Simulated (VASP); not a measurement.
Write the native input for VASP 6.6.1 that does the following.

| Property | Result |
| --- | --- |
| Task | single point |
| Functional | PBE |
| Potentials or basis | VASP PAW PBE potentials, release 64 (Y_sv, Ti_sv, Ge_d, As) |
| Cutoff | 500 eV |
| k mesh | 5 × 5 × 2 |
| Occupations | gaussian, width 0.2 eV |
| Spin | no spin polarisation |
| Dipole correction | no |
| Further INCAR settings | ALGO = Normal; EDIFF = 1e-06; NBANDS = 35 |

The structure of YTiGeAs3 lies in POSCAR:

```
YTiGeAs3
1.0
    4.5884187040      0.0000000000      0.0000000000
   -2.2942093520      3.9736871608      0.0000000000
    0.0000000000      0.0000000000     10.3791031285
Y Ti Ge As
1 1 1 3
Direct
    0.0000000000      0.0000000000      0.5000000000
    0.6666666667      0.3333333333      0.0000000000
    0.0000000000      0.0000000000      0.0000000000
    0.6666666667      0.3333333333      0.5000000000
    0.0000000000      0.0000000000      0.2216233522
    0.0000000000      0.0000000000      0.7783766478
```

The cell was generated, and may not be a known phase.

These files were run (other wordings do the same):

INCAR

```
  ALGO = Normal
  EDIFF = 1E-6
  ENCUT = 500
  GGA = PE
  GGA_COMPAT = False
  ISIF = 2
  ISMEAR = 0
  LASPH = True
  LCHARG = False
  LREAL = False
  LWAVE = False
  NBANDS = 35
  NELM = 120
  PREC = Accurate
  SIGMA = 0.2
```

KPOINTS

```
k-points
0
Gamma
  5 5 2
```

Potentials or basis: VASP PAW PBE potentials, release 64 (Y_sv, Ti_sv, Ge_d, As).

The run is started by

```bash
$ cat potpaw_PBE.64/Y_sv/POTCAR potpaw_PBE.64/Ti_sv/POTCAR potpaw_PBE.64/Ge_d/POTCAR potpaw_PBE.64/As/POTCAR > POTCAR
$ mpirun -np 1 vasp_std > vasp.out
```

It gave:

```json
{
  "Pressure": "0.4 GPa",
  "Largest force": "0.011 eV/Å",
  "Band gap on the k mesh": "zero (bands 26 and 27 overlap by 0.46 eV)"
}
```

It took 2.4 min on 1 thread of Intel Xeon 8481C (shared host), peak memory 0.36 GiB.
